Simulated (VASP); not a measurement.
Crystal: Co.

```
Co
1.0
     2.39957    0.00000    0.00000
    -1.19978    2.07809    0.00000
     0.00000    0.00000    3.86569
Co
2
Direct
  0.33333 0.66667 0.25000
  0.66667 0.33333 0.75000
```

Base run:

```yaml
Program: VASP 6.6.1
Functional: LDA
Potentials_or_basis: VASP PAW LDA potentials, release 64 (Co)
Cutoff: 520 eV
k_mesh: 15 × 15 × 8
Occupations: fermi-dirac, width 0.6 eV
Spin: no spin polarisation
```

Its results: band gap on the k mesh zero (bands 9 and 10 overlap by 1.76 eV); pressure 15.1 GPa.

Task: After a change of settings the same cell gave: band gap on the k mesh zero (bands 9 and 10 overlap by 1.75 eV); pressure 3.9 GPa. Which change was it?
A. occupations from fermi-dirac, width 0.6 eV to fermi-dirac, width 0.2 eV; further incar settings from ALGO = Normal; EDIFF = 1e-06; NBANDS = 16 to ALGO = Normal; EDIFF = 1e-07; NBANDS = 16
B. occupations from fermi-dirac, width 0.6 eV to fermi-dirac, width 0.3 eV
C. occupations from fermi-dirac, width 0.6 eV to fermi-dirac, width 1 eV

Result: B.

Caveats: the cell stands under pressure; so wide a smearing shifts energies and pressures; the run has no spin polarisation.

Timing: 6 timed runs behind this (LDA single point; inputs of 2 atoms) took 49 to 74 s of wall time each (median 63 s), on one MPI rank of AMD EPYC 7R13. Launch command: `mpirun -np 1 vasp_std > vasp.out`. The hosts were shared with other jobs, which can slow a run.
